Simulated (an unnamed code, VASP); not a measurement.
**Be16CO: VASP beside the unnamed code**

The input INCAR:

```
SYSTEM = Be16CO
PREC = Accurate ; ENCUT = 1000
EDIFF = 1E-6 ; ISMEAR = 0
SIGMA = 0.1 ; LREAL = Auto
LASPH = .TRUE. ; NELM = 120
ALGO = Normal ; ISIF = 2
LWAVE = .FALSE. ; LCHARG = .FALSE.
LDIPOL = .TRUE. ; IDIPOL = 3
DIPOL = 0.5 0.5 0.316 ; GGA = PE
NBANDS = 36 ; GGA_COMPAT = .FALSE.
NELMDL = -8
```

Contents of KPOINTS:

```
regular mesh
0
G
  6 6 1
  0 0 0
```

The input POSCAR:

```
Be16CO
1.0
    4.5254381410      0.0000000000      0.0000000000
   -2.2627190705      3.9191443934      0.0000000000
    0.0000000000      0.0000000000     23.4761687145
Be C O
16 1 1
Direct
    0.3333333333      0.1666666667      0.1703855535
    0.3333333333      0.6666666667      0.1703855535
    0.8333333333      0.1666666667      0.1703855535
    0.8333333333      0.6666666667      0.1703855535
    0.1666666667      0.3333333333      0.2463521558
    0.1666666667      0.8333333333      0.2463521558
    0.6666666667      0.3333333333      0.2463521558
    0.6666666667      0.8333333333      0.2463521558
    0.3333333333      0.1666666667      0.3241941575
    0.3333333333      0.6666666667      0.3241941575
    0.8333333333      0.1666666667      0.3241941575
    0.8333333333      0.6666666667      0.3241941575
    0.1666666667      0.3333333333      0.4036505628
    0.1666666667      0.8333333333      0.4036505628
    0.6666666667      0.3333333333      0.4036505628
    0.6666666667      0.8333333333      0.4036505628
    0.1666666667      0.3333333333      0.5301618363
    0.1666666667      0.3333333333      0.5795736468
```

Input for the unnamed code:

```yaml
crystal:
  lattice:
    - [4.525438141, 0.0, 0.0]
    - [-2.2627190705, 3.9191443934, 0.0]
    - [0.0, 0.0, 23.4761687145]
  atoms:
    - { symbol: Be, position: [0.3333333333, 0.1666666667, 0.1703855535] }
    - { symbol: Be, position: [0.3333333333, 0.6666666667, 0.1703855535] }
    - { symbol: Be, position: [0.8333333333, 0.1666666667, 0.1703855535] }
    - { symbol: Be, position: [0.8333333333, 0.6666666667, 0.1703855535] }
    - { symbol: Be, position: [0.1666666667, 0.3333333333, 0.2463521558] }
    - { symbol: Be, position: [0.1666666667, 0.8333333333, 0.2463521558] }
    - { symbol: Be, position: [0.6666666667, 0.3333333333, 0.2463521558] }
    - { symbol: Be, position: [0.6666666667, 0.8333333333, 0.2463521558] }
    - { symbol: Be, position: [0.3333333333, 0.1666666667, 0.3241941575] }
    - { symbol: Be, position: [0.3333333333, 0.6666666667, 0.3241941575] }
    - { symbol: Be, position: [0.8333333333, 0.1666666667, 0.3241941575] }
    - { symbol: Be, position: [0.8333333333, 0.6666666667, 0.3241941575] }
    - { symbol: Be, position: [0.1666666667, 0.3333333333, 0.4036505628] }
    - { symbol: Be, position: [0.1666666667, 0.8333333333, 0.4036505628] }
    - { symbol: Be, position: [0.6666666667, 0.3333333333, 0.4036505628] }
    - { symbol: Be, position: [0.6666666667, 0.8333333333, 0.4036505628] }
    - { symbol: C, position: [0.1666666667, 0.3333333333, 0.5301618363] }
    - { symbol: O, position: [0.1666666667, 0.3333333333, 0.5795736468] }
basis:
  ecutwfc: 420
kpoints:
  mp_grid: { grid: [6, 6, 1] }
hamiltonian:
  xc: pbe
scf:
  occupations: { method: gaussian, width: 0.1 }
output:
  forces: true
  eigenvalues: true
efield:
  axis: 3
  dipole_correction: true
  ramp_width: 0.04
```

Alike in both runs: task single point; functional PBE; k mesh 6 × 6 × 1; occupations gaussian, width 0.1 eV; no spin polarisation.

```csv
,VASP,unnamed code
version,VASP 6.6.1,unnamed code
potentials or method,"VASP PAW PBE potentials, release 64 (Be, C_h, O_h)","scalar-relativistic, plane waves, PAW"
plane-wave cutoff (eV),1000,420
valence electrons in the cell,42,42
```

VASP gave:

```
gap on the k mesh at the Fermi level (eV) : none
rms of the force components (eV/Å)        : 0.480
```

Q: What did the unnamed code give for the same quantities?

A: gap on the k mesh at the Fermi level (eV): none; rms of the force components (eV/Å): 0.483.

Atom by atom the forces differ by 0.007 eV/Å (rms over components). A gap of «none» marks a metal or a gap that the smearing closes. The functional is the same, so the differences come from potentials, cutoffs and numerics.

Run times:

- unnamed code: 2.6 s of wall time on 4 threads of an AMD EPYC 7R13 (Zen 3), started by `dft run input.yaml --threads 4 --pin off --max-ram 12288MiB --backend cpu --events-out ev --progress --plain --runs-dir out`.

Each run was timed once on a shared host, so it is rough. A time includes anything else that the run computed. The unnamed code was a development build. These times show the scale of the cost.
